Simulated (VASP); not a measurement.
# WS2 in VASP: a series of runs, part 2 of 2

VASP 6.6.1. Earlier steps stand in the parts before.

### Step 4. Single point, PBEsol (strain +0.0150 x Voigt [0, 1, 0, 0, 0, 0])

Contents of INCAR:

```
PREC = Accurate
ENCUT = 520
EDIFF = 1E-6
ISMEAR = 0
SIGMA = 0.05
LREAL = False
LASPH = True
NELM = 80
ALGO = Normal
ISIF = 2
LWAVE = False
LCHARG = False
GGA = PS
NBANDS = 20
```

Contents of KPOINTS:

```
Automatic mesh
0
Gamma
  12 12 2
```

Contents of POSCAR:

```
WS2
1.0
    3.1457762098      0.0000000000      0.0000000000
   -1.5728881049      2.7651869440      0.0000000000
    0.0000000000      0.0000000000     16.9534209708
W S
1 2
Direct
    0.3333333333      0.6666666667      0.0000000000
    0.6666666667      0.3333333333      0.9075761480
    0.6666666667      0.3333333333      0.0924238520
```

Potentials or basis: VASP PAW PBE potentials, release 64 (W_sv, S).

Started as:

```console
$ cat potpaw_PBE.64/W_sv/POTCAR potpaw_PBE.64/S/POTCAR > POTCAR
$ mpirun -np 1 vasp_std > vasp.out
```

OUTCAR:

```text
PREC = Accurate
   ENCUT = 520
   EDIFF = 1E-6
   ISMEAR = 0
   LREAL = False
   LASPH = True
   NELM = 80
   ISIF = 2
   GGA = PS

 ion  position               nearest neighbor table
   1  0.333  0.667  0.000-   2 2.40   3 2.40   2 2.40   3 2.40   2 2.42   3 2.42
   2  0.667  0.333  0.908-   1 2.40   1 2.40   1 2.42
   3  0.667  0.333  0.092-   1 2.40   1 2.40   1 2.42

  LATTYP: Found a base centered orthorhombic cell.
 ALAT       =     3.1457762098
 B/A-ratio  =     1.7580315697
 C/A-ratio  =     5.3892647919

[... 744 lines left out ...]

  FORCE on cell =-STRESS in cart. coord.  units (eV):
  Direction    XX          YY          ZZ          XY          YZ          ZX
  --------------------------------------------------------------------------------------
  -------------------------------------------------------------------------------------
  Total       -0.3739646     -1.3919173     -0.5022129      0.0000000      0.0000000      0.0000000
  in kB       -4.0628556    -15.1221780     -5.4561813      0.0000000      0.0000000      0.0000000
  external PRESSURE =      -8.2137383 kB  Pullay stress =       0.0000000 kB

 VOLUME and BASIS-vectors are now :
 -----------------------------------------------------------------------------
  energy-cutoff  :      520.00
  volume of cell :      147.47
      direct lattice vectors                 reciprocal lattice vectors
     3.145776210  0.000000000  0.000000000     0.317886567  0.180819601  0.000000000
    -1.572888105  2.765186944  0.000000000     0.000000000  0.361639202  0.000000000
     0.000000000  0.000000000 16.953420971     0.000000000  0.000000000  0.058985145

 POSITION                                       TOTAL-FORCE (eV/Angst)
 -----------------------------------------------------------------------------------
     -0.00000      1.84346      0.00000         0.000000      0.097831      0.000000
      1.57289      0.92173     15.38652        -0.000000     -0.048915      0.151144
      1.57289      0.92173      1.56690        -0.000000     -0.048915     -0.151144
 -----------------------------------------------------------------------------------
    total drift:                               -0.000000      0.000047      0.000000

  FREE ENERGIE OF THE ION-ELECTRON SYSTEM (eV)
  ---------------------------------------------------
  free  energy   TOTEN  =       -25.2392052622 eV

  energy  without entropy=      -25.2392052622  energy(sigma->0) =      -25.23920526
```

It took 7.2 min on 1 thread of AMD EPYC (Zen 3), shared host; peak memory 0.37 GiB.

What came out:

```yaml
Free_energy: -25.2392 eV
Largest_force: 0.159 eV/Å
Band_gap_on_the_k_mesh: 1.85 eV
```

Forces on the atoms (eV/Å):
```
W    0.000  0.098  0.000
S    0.000 -0.049  0.151
S    0.000 -0.049 -0.151
```

Caveat: the cell differs from its parent crystal (strain +0.0150 x Voigt [0, 1, 0, 0, 0, 0]); there is no dipole correction, which matters where the two faces differ; the PAW data sets were made with another functional, which shifts forces and pressure a little; spin-orbit coupling is left out, which moves the levels of the heavy elements.

### Step 5. Single point, PBEsol (strain +0.0200 x Voigt [0, 1, 0, 0, 0, 0])

Contents of INCAR:

```
SYSTEM = WS2
PREC = Accurate
ENCUT = 520
EDIFF = 1E-6
ISMEAR = 0
SIGMA = 0.05
LREAL = .FALSE.
LASPH = .TRUE.
NELM = 80
ALGO = Normal
ISIF = 2
LWAVE = .FALSE.
LCHARG = .FALSE.
GGA = PS
NBANDS = 20
```

Contents of KPOINTS:

```
regular mesh
0
G
  12 12 2
  0 0 0
```

Edit POSCAR of step 4 so:

```diff
@@ -3,3 +3,3 @@
     3.1457762098      0.0000000000      0.0000000000
-   -1.5728881049      2.7651869440      0.0000000000
+   -1.5728881049      2.7788085545      0.0000000000
     0.0000000000      0.0000000000     16.9534209708
```

Started as:

```console
$ cat potpaw_PBE.64/W_sv/POTCAR potpaw_PBE.64/S/POTCAR > POTCAR
$ mpirun -np 1 vasp_std > vasp.out
```

Run time: 6.3 min. Hardware: 1 thread of AMD EPYC (Zen 3), shared host; peak memory 0.38 GiB.

It converged, with:

| Property | Result |
| --- | --- |
| Free energy | -25.2314 eV |
| Largest force | 0.215 eV/Å |
| Band gap on the k mesh | 1.83 eV |

Forces on the atoms (eV/Å):
```
W    0.000  0.125  0.000
S    0.000 -0.062  0.206
S    0.000 -0.062 -0.206
```

Levels at points of the mesh, in eV from the valence-band top:
```
           k point  band 11  band 12  band 13  band 14  band 15  band 16
(0.00, 0.00, 0.00)    -1.64    -1.56    -0.05     2.81     3.00     3.00
(0.50, 0.00, 0.00)    -2.10    -1.31    -0.91     2.86     3.35     4.02
(0.00, 0.50, 0.00)    -2.16    -1.11    -0.99     2.86     3.30     4.08
(0.00, 0.00, 0.50)    -1.64    -1.56    -0.05     2.81     3.00     3.00
(0.50, 0.00, 0.50)    -2.10    -1.31    -0.91     2.86     3.35     4.02
(0.00, 0.50, 0.50)    -2.16    -1.11    -0.99     2.86     3.30     4.08
```

Caveat: the cell differs from its parent crystal (strain +0.0200 x Voigt [0, 1, 0, 0, 0, 0]); there is no dipole correction, which matters where the two faces differ; the PAW data sets were made with another functional, which shifts forces and pressure a little; spin-orbit coupling is left out, which moves the levels of the heavy elements.

### Step 6. Overview

```csv
cell,gap on the mesh (eV),largest force (eV/Å)
"a = 3.146, b = 3.158, c = 16.953 Å, angles 90.0, 90.0, 119.9°, 3 atoms",1.91,0.04
"a = 3.146, b = 3.169, c = 16.953 Å, angles 90.0, 90.0, 119.8°, 3 atoms",1.88,0.10
"a = 3.146, b = 3.181, c = 16.953 Å, angles 90.0, 90.0, 119.6°, 3 atoms",1.85,0.16
"a = 3.146, b = 3.193, c = 16.953 Å, angles 90.0, 90.0, 119.5°, 3 atoms",1.83,0.22
```

Alike in all rows: task single point; level PBEsol; potentials or basis VASP PAW PBE potentials, release 64 (W_sv, S); no spin polarisation; k mesh 12 × 12 × 2; cutoff (eV) 520; smearing gaussian 0.05 eV.

Caveats: there is no dipole correction, which matters where the two faces differ; the PAW data sets were made with another functional, which shifts forces and pressure a little; spin-orbit coupling is left out, which moves the levels of the heavy elements.

Total energies depend on the potentials used, so only differences within one code and one set of settings carry meaning.
